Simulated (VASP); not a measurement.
Wanted: the native input for a VASP 6.6.1 run.

```
Task                   : single point
Functional             : PBE
Potentials or basis    : VASP PAW PBE potentials, release 64 (Si, B)
Cutoff                 : 500 eV
k mesh                 : 4 × 4 × 4
Occupations            : gaussian, width 0.2 eV
Spin                   : no spin polarisation
Dipole correction      : no
Further INCAR settings : ALGO = Normal; EDIFF = 1e-06; NBANDS = 20
```

The structure of SiB6 lies in POSCAR:

```
SiB6
1.0
   -2.8010477818      2.8010477818      2.7918059601
    2.8010477818     -2.8010477818      2.7918059601
    2.8010477818      2.8010477818     -2.7918059601
Si B
1 6
Direct
    0.0000000000      0.0000000000      0.0000000000
    0.0000000000      0.6399791020      0.6399791020
    0.0000000000      0.3600208980      0.3600208980
    0.6404958892      0.6404958892      0.0000000000
    0.3595041108      0.3595041108      0.0000000000
    0.6399791020      0.0000000000      0.6399791020
    0.3600208980      0.0000000000      0.3600208980
```

The cell was generated, and may not be a known phase.

One way to write it, as run:

INCAR

```
SYSTEM = SiB6
ALGO     = Normal         ! electronic algorithm
EDIFF    = 1E-6           ! SCF threshold, eV
ENCUT    = 500            ! plane-wave cutoff, eV
GGA      = PE             ! functional
GGA_COMPAT= .FALSE.      
ISIF     = 2              ! what is computed and relaxed
ISMEAR   = 0              ! smearing method
LASPH    = .TRUE.         ! aspherical terms in the spheres
LCHARG   = .TRUE.         ! write CHGCAR
LELF     = .TRUE.         ! ELF
LREAL    = .FALSE.        ! projectors in reciprocal space
LVHAR    = .TRUE.       
LWAVE    = .FALSE.        ! write WAVECAR
NBANDS   = 20             ! bands
NELM     = 120            ! most SCF steps
PREC     = Accurate       ! precision mode
SIGMA    = 0.2            ! smearing width, eV
```

KPOINTS

```
k-points
0
G
  4 4 4
  0 0 0
```

Potentials or basis: VASP PAW PBE potentials, release 64 (Si, B).

Command:

```sh
$ cat potpaw_PBE.64/Si/POTCAR potpaw_PBE.64/B/POTCAR > POTCAR
$ mpirun -np 1 vasp_std > vasp.out
```

It gave:

```json
{
  "Pressure": "-0.3 GPa",
  "Largest force": "0.062 eV/Å",
  "Band gap on the k mesh": "zero (bands 11 and 12 overlap by 1.65 eV)"
}
```

Caveat: the k points lie up to 0.40 Å⁻¹ apart, too coarse for converged energies and pressures of a metal.

Run time: 21 s on 1 thread of Intel Xeon 8481C (shared host), peak memory 0.2 GiB.
